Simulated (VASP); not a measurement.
# Fe (Im-3m) in VASP: a series of runs

Runs on Fe. Level: PBE. Tasks: single point.

Everything below comes from runs of VASP 6.6.1. Logs are shortened: lines on timing, memory, paths and dates and some standing lists are left out, and cuts for length are marked.

## Step 1: The cell of the first run

It takes space group Im-3m (No. 229, cubic). Conventional cell: a = 2.833 Å, b = 2.833 Å, c = 2.833 Å, α = 90.00°, β = 90.00°, γ = 90.00°. Fe (site symmetry m-3m) has 14 Fe at 2.45 to 2.83 Å within 3.2 Å.

## Step 2: Single point, PBE, collinear spin, ferromagnetic start

INCAR reads:

```
ALGO = Normal
EDIFF = 1E-6
ENCUT = 520
GGA = PE
ISIF = 2
ISMEAR = -1
ISPIN = 2
LASPH = T
LCHARG = F
LMAXMIX = 4
LORBIT = 11
LREAL = F
LWAVE = F
MAGMOM = 2.208
NBANDS = 14
NELM = 150
PREC = Accurate
SIGMA = 0.05
```

KPOINTS reads:

```
k-points
0
Gamma
  22 22 22
```

POSCAR reads:

```
Fe
1.0
   -1.4163059769      1.4163059769      1.4163059769
    1.4163059769     -1.4163059769      1.4163059769
    1.4163059769      1.4163059769     -1.4163059769
Fe
1
Direct
    0.0000000000      0.0000000000      0.0000000000
```

Potentials or basis: VASP PAW PBE potentials, release 64 (Fe).

Run with:

```
cat potpaw_PBE.64/Fe/POTCAR > POTCAR
mpirun -np 1 vasp_std > vasp.out
```

OUTCAR:

```text
EDIFF = 1E-6
   ENCUT = 520
   GGA = PE
   ISIF = 2
   ISMEAR = -1
   ISPIN = 2
   LASPH = T
   LORBIT = 11
   LREAL = F
   NELM = 150
   PREC = Accurate

 ion  position               nearest neighbor table
   1  0.000  0.000  0.000-

  LATTYP: Found a body centered cubic cell.
 ALAT       =     2.8326119538

  Lattice vectors:

 A1 = (  -1.4163059769,   1.4163059769,   1.4163059769)
 A2 = (   1.4163059769,  -1.4163059769,   1.4163059769)
 A3 = (   1.4163059769,   1.4163059769,  -1.4163059769)

Analysis of symmetry for initial positions (statically):
=====================================================================
 Subroutine PRICEL returns:
 Original cell was already a primitive cell.

 Routine SETGRP: Setting up the symmetry group for a
 body centered cubic supercell.

 Subroutine GETGRP returns: Found 48 space group operations
 (whereof 48 operations were pure point group operations)
 out of a pool of 48 trial point group operations.

The static configuration has the point symmetry O_h .

Analysis of symmetry for dynamics (positions and initial velocities):
=====================================================================
 Subroutine PRICEL returns:
 Original cell was already a primitive cell.

 Routine SETGRP: Setting up the symmetry group for a
 body centered cubic supercell.

 Subroutine GETGRP returns: Found 48 space group operations
 (whereof 48 operations were pure point group operations)
 out of a pool of 48 trial point group operations.

The dynamic configuration has the point symmetry O_h .

Analysis of structural, dynamic, and magnetic symmetry:
=====================================================================
 Subroutine PRICEL returns:
 Original cell was already a primitive cell.

 Routine SETGRP: Setting up the symmetry group for a
 body centered cubic supercell.

 Subroutine GETGRP returns: Found 48 space group operations
 (whereof 48 operations were pure point group operations)
 out of a pool of 48 trial point group operations.

The overall configuration has the point symmetry O_h .

 Subroutine INISYM returns: Found 48 space group operations
 (whereof 48 operations are pure point group operations),
 and found     1 'primitive' translations

----------------------------------------------------------------------------------------

                                     Primitive cell

  volume of cell :      11.3640

  direct lattice vectors                    reciprocal lattice vectors
    -1.416305977  1.416305977  1.416305977     0.000000000  0.353031060  0.353031060
[... 125 lines left out ...]
  ext. energy  EPLUGINS =         0.00000000
  ---------------------------------------------------
  free energy    TOTEN  =        -8.24666100 eV

  energy without entropy =       -8.23848699  energy(sigma->0) =       -8.24257400

 E-fermi :   5.8097     XC(G=0): -13.1155

 val. band max:        5.8065783246   @ k =  -0.2727   0.3182   0.2273
 cond. band min:       5.8127379322   @ k =  -0.4091   0.4091   0.2273
 fundamental gap:      0.0061596076
 Fermi energy:         5.8097302207

 spin component 1

 k-point     1 :       0.0000    0.0000    0.0000
  band No.  band energies     occupation
      1      -2.6110      1.00000
      2       3.5214      1.00000
      3       3.5214      1.00000
      4       3.5214      1.00000
      5       4.7270      1.00000
      6       4.7270      1.00000
      7      30.8384      0.00000
      8      30.8384      0.00000
      9      30.8384      0.00000
     10      35.9185      0.00000
     11      35.9185      0.00000
     12      38.2234      0.00000
     13      38.2234      0.00000
     14      38.2234      0.00000
[... 379 lines left out ...]
      3       3.2931      1.00000
      4       4.3960      1.00000
      5       4.4724      1.00000
      6       4.8135      1.00000
      7      24.8493      0.00000
      8      26.5516      0.00000
      9      30.5047      0.00000
     10      31.1994      0.00000
     11      34.8063      0.00000
     12      36.1735      0.00000
     13      40.1290      0.00000
     14      40.2908      0.00000

 [... further k-points ...]

 spin component 2

 k-point     1 :       0.0000    0.0000    0.0000
  band No.  band energies     occupation
      1      -2.4430      1.00000
      2       5.4191      0.99960
      3       5.4192      0.99959
      4       5.4192      0.99959
      5       7.4769      0.00000
      6       7.4771      0.00000
      7      30.5890      0.00000
      8      30.5890      0.00000
      9      30.5890      0.00000
     10      36.1201      0.00000
     11      36.1201      0.00000
     12      38.8740      0.00000
     13      38.8741      0.00000
     14      38.8741      0.00000
[... 379 lines left out ...]
      3       5.1352      1.00000
      4       6.3579      0.00002
      5       7.0907      0.00000
      6       7.5701      0.00000
      7      25.2525      0.00000
      8      26.8729      0.00000
      9      30.9690      0.00000
     10      31.4064      0.00000
     11      35.1330      0.00000
     12      36.7442      0.00000
     13      40.5273      0.00000
     14      40.6722      0.00000

 [... further k-points ...]

------------------------ aborting loop because EDIFF is reached ----------------------------------------

  FORCE on cell =-STRESS in cart. coord.  units (eV):
  Direction    XX          YY          ZZ          XY          YZ          ZX
  --------------------------------------------------------------------------------------
  -------------------------------------------------------------------------------------
  Total       -0.0246097     -0.0246097     -0.0246097     -0.0000000      0.0000000     -0.0000000
  in kB       -3.4696430     -3.4696430     -3.4696430     -0.0000000      0.0000000     -0.0000000
  external PRESSURE =      -3.4696430 kB  Pullay stress =       0.0000000 kB

 VOLUME and BASIS-vectors are now :
 -----------------------------------------------------------------------------
  energy-cutoff  :      520.00
  volume of cell :       11.36
      direct lattice vectors                 reciprocal lattice vectors
    -1.416305977  1.416305977  1.416305977     0.000000000  0.353031060  0.353031060
     1.416305977 -1.416305977  1.416305977     0.353031060  0.000000000  0.353031060
     1.416305977  1.416305977 -1.416305977     0.353031060  0.353031060  0.000000000

 POSITION                                       TOTAL-FORCE (eV/Angst)
 -----------------------------------------------------------------------------------
      0.00000      0.00000      0.00000         0.000000     -0.000000     -0.000000
 -----------------------------------------------------------------------------------
    total drift:                                0.000000      0.000000      0.000000

  FREE ENERGIE OF THE ION-ELECTRON SYSTEM (eV)
  ---------------------------------------------------
  free  energy   TOTEN  =        -8.2466609992 eV

  energy  without entropy=       -8.2384869944  energy(sigma->0) =       -8.24257400

 total charge

# of ion       s       p       d       tot
------------------------------------------
    1        0.487   0.541   6.239   7.267

 magnetization (x)

# of ion       s       p       d       tot
------------------------------------------
    1       -0.013  -0.055   2.247   2.180
```

OSZICAR:

```text
N       E                     dE             d eps       ncg     rms          rms(c)
DAV:   1     0.211258479521E+02    0.21126E+02   -0.37812E+03 20256   0.691E+02
DAV:   2    -0.838615099922E+01   -0.29512E+02   -0.27195E+02 20180   0.128E+02
DAV:   3    -0.928272489564E+01   -0.89657E+00   -0.88612E+00 22118   0.229E+01
DAV:   4    -0.928561247298E+01   -0.28876E-02   -0.28874E-02 21392   0.118E+00
DAV:   5    -0.928562594231E+01   -0.13469E-04   -0.13470E-04 22442   0.826E-02    0.114E+01
DAV:   6    -0.833067937126E+01    0.95495E+00   -0.10543E+01 23282   0.376E+01    0.559E+00
DAV:   7    -0.825910006233E+01    0.71579E-01   -0.71515E-01 22736   0.936E+00    0.332E+00
DAV:   8    -0.825370482052E+01    0.53952E-02   -0.10348E-02 22222   0.587E-01    0.145E+00
DAV:   9    -0.824646010514E+01    0.72447E-02   -0.80548E-03 25022   0.470E-01    0.389E-01
DAV:  10    -0.824669178047E+01   -0.23168E-03   -0.17272E-03 20682   0.338E-01    0.148E-01
DAV:  11    -0.824665967871E+01    0.32102E-04   -0.18140E-04 21890   0.141E-01    0.472E-02
DAV:  12    -0.824666079510E+01   -0.11164E-05   -0.67925E-06 21914   0.296E-02    0.152E-02
DAV:  13    -0.824666099921E+01   -0.20410E-06   -0.10671E-06 16542   0.639E-03
   1 F= -.82466610E+01 E0= -.82425740E+01  d E =-.817400E-02  mag=     2.1826
```

stdout:

```text
POSCAR found type information on POSCAR Fe
 POSCAR found :  1 types and       1 ions
 scaLAPACK will be used
 LDA part: xc-table for (Slater+PW92), standard interpolation
 POSCAR, INCAR and KPOINTS ok, starting setup
 FFT: planning ... GRIDC
 FFT: planning ... GRID_SOFT
 FFT: planning ... GRID
 WAVECAR not read
 entering main loop
```

Wall time 78 s (1 thread of Intel Xeon 8259CL, shared host); peak memory 0.19 GiB.

Results:

```
Free energy                                           : -8.2467 eV
Pressure                                              : -0.3 GPa
Net moment                                            : 2.18 μB per cell
Site moments                                          : Fe +2.18 μB
Valence electrons inside the program's atomic spheres : Fe 7.27
```

## Step 3: Single point, PBE

This run uses another cell than the first one, of 10.53 Å³/atom.

INCAR reads:

```
PREC     = Accurate       # precision mode
ENCUT    = 600            # plane-wave cutoff, eV
EDIFF    = 1E-6           # SCF threshold, eV
ISMEAR   = 0              # smearing method
SIGMA    = 0.01           # smearing width, eV
LREAL    = F              # projectors in reciprocal space
LASPH    = T              # aspherical terms in the spheres
NELM     = 120            # most SCF steps
ALGO     = Normal         # electronic algorithm
ISIF     = 2              # what is computed and relaxed
LWAVE    = F              # write WAVECAR
LCHARG   = F              # write CHGCAR
GGA      = PE             # functional
NBANDS   = 10             # bands
GGA_COMPAT= F
```

KPOINTS reads:

```
Automatic mesh
0
Gamma
  16 16 16
```

POSCAR reads:

```
Fe
1.0
   -1.3807996972      1.3807996972      1.3807996972
    1.3807996972     -1.3807996972      1.3807996972
    1.3807996972      1.3807996972     -1.3807996972
Fe
1
Direct
    0.0000000000      0.0000000000      0.0000000000
```

Potentials or basis: VASP PAW PBE potentials, release 64 (Fe).

Run with:

```
cat potpaw_PBE.64/Fe/POTCAR > POTCAR
mpirun -np 1 vasp_std > vasp.out
```

It took 20 s on 1 thread of Intel Xeon Platinum 8375C at 2.90GHz (Ice Lake), shared host; peak memory 0.13 GiB.

The run converged. Its results:

- Free energy: -7.7618 eV
- Pressure: -1.7 GPa
- Band gap on the k mesh: zero (bands 4 and 5 overlap by 2.03 eV)

Levels at points of the mesh, in eV from the Fermi level:
```tsv
k point	band 1	band 2	band 3	band 4	band 5	band 6	band 7	band 8
(0.00, 0.00, 0.00)	-8.88	-1.79	-1.79	-1.79	-0.06	-0.06	25.61	25.61
(0.50, 0.00, 0.00)	-4.89	-3.08	-0.08	0.19	0.49	1.33	8.52	18.97
(0.50, 0.50, 0.50)	-4.64	-4.64	1.02	1.02	1.02	10.55	10.55	10.55
```

Caveat: the run has no spin polarisation.

## Step 4: Single point, PBE

This run uses another cell than the first one, of 10.53 Å³/atom.

INCAR reads:

```
PREC = Accurate
ENCUT = 600
EDIFF = 1E-6
ISMEAR = 0
SIGMA = 0.03
LREAL = False
LASPH = True
NELM = 120
ALGO = Normal
ISIF = 2
LWAVE = False
LCHARG = True
GGA = PE
LELF = True
LVHAR = True
NBANDS = 10
GGA_COMPAT = False
```

KPOINTS reads:

```
regular mesh
0
Gamma
  16 16 16
```

POSCAR is that of step 3.

Run with:

```
cat potpaw_PBE.64/Fe/POTCAR > POTCAR
mpirun -np 1 vasp_std > vasp.out
```

Wall time 12 s (1 thread of Intel Xeon Platinum 8375C at 2.90GHz (Ice Lake), shared host); peak memory 0.13 GiB.

It converged, with:

- Free energy: -7.7628 eV
- Pressure: -1.7 GPa
- Band gap on the k mesh: zero (bands 4 and 5 overlap by 2.03 eV)

Levels at points of the mesh, in eV from the Fermi level:
| k point | band 2 | band 3 | band 4 | band 5 | band 6 | band 7 |
| --- | --- | --- | --- | --- | --- | --- |
| (0.00, 0.00, 0.00) | -1.79 | -1.79 | -1.79 | -0.06 | -0.06 | 25.61 |
| (0.50, 0.00, 0.00) | -3.08 | -0.08 | 0.19 | 0.49 | 1.33 | 8.52 |
| (0.50, 0.50, 0.50) | -4.64 | 1.02 | 1.02 | 1.02 | 10.55 | 10.55 |

Caveat: the run has no spin polarisation. Spin polarisation is off, so any magnetic state and its effect on volume and gap are missing.

## Step 5: Single point, PBE

This run uses another cell than the first one, of 10.53 Å³/atom.

INCAR reads:

```
PREC = Accurate
ENCUT = 600
EDIFF = 1E-6
ISMEAR = 0
SIGMA = 0.1
LREAL = False
LASPH = True
NELM = 120
ALGO = Normal
ISIF = 2
LWAVE = False
LCHARG = False
GGA = PE
NBANDS = 10
GGA_COMPAT = False
```

KPOINTS is that of step 4.

POSCAR is that of step 4.

Run with:

```
cat potpaw_PBE.64/Fe/POTCAR > POTCAR
mpirun -np 1 vasp_std > vasp.out
```

It took 12 s on 1 thread of Intel Xeon Platinum 8375C at 2.90GHz (Ice Lake), shared host; peak memory 0.13 GiB.

It converged, with:

```
Free energy            : -7.7708 eV
Pressure               : -1.5 GPa
Band gap on the k mesh : zero (bands 4 and 5 overlap by 2.03 eV)
```

Levels at points of the mesh, in eV from the Fermi level:
```tsv
k point	band 1	band 2	band 3	band 4	band 5	band 6	band 7	band 8
(0.00, 0.00, 0.00)	-8.88	-1.79	-1.79	-1.79	-0.05	-0.05	25.61	25.61
(0.50, 0.00, 0.00)	-4.89	-3.08	-0.07	0.19	0.49	1.34	8.52	18.97
(0.50, 0.50, 0.50)	-4.64	-4.64	1.02	1.02	1.02	10.55	10.55	10.55
```

Caveat: the run has no spin polarisation. Spin polarisation is off, so any magnetic state and its effect on volume and gap are missing.

## Step 6: Overview

| spin | cell | k mesh | cutoff (eV) | smearing | gap on the mesh (eV) | pressure (GPa) |
| --- | --- | --- | --- | --- | --- | --- |
| collinear, ferromagnetic start | a = 2.453 Å, angles 109.5°, 1 atom | 22 × 22 × 22 | 520 | fermi-dirac 0.05 eV | none | -0.3 |
| off | a = 2.392 Å, angles 109.5°, 1 atom | 16 × 16 × 16 | 600 | gaussian 0.01 eV | none | -1.7 |
| off | a = 2.392 Å, angles 109.5°, 1 atom | 16 × 16 × 16 | 600 | gaussian 0.03 eV | none | -1.7 |
| off | a = 2.392 Å, angles 109.5°, 1 atom | 16 × 16 × 16 | 600 | gaussian 0.1 eV | none | -1.5 |

Alike in all rows: task single point; level PBE; potentials or basis VASP PAW PBE potentials, release 64 (Fe).

Total energies depend on the potentials used, so only differences within one code and one set of settings carry meaning.
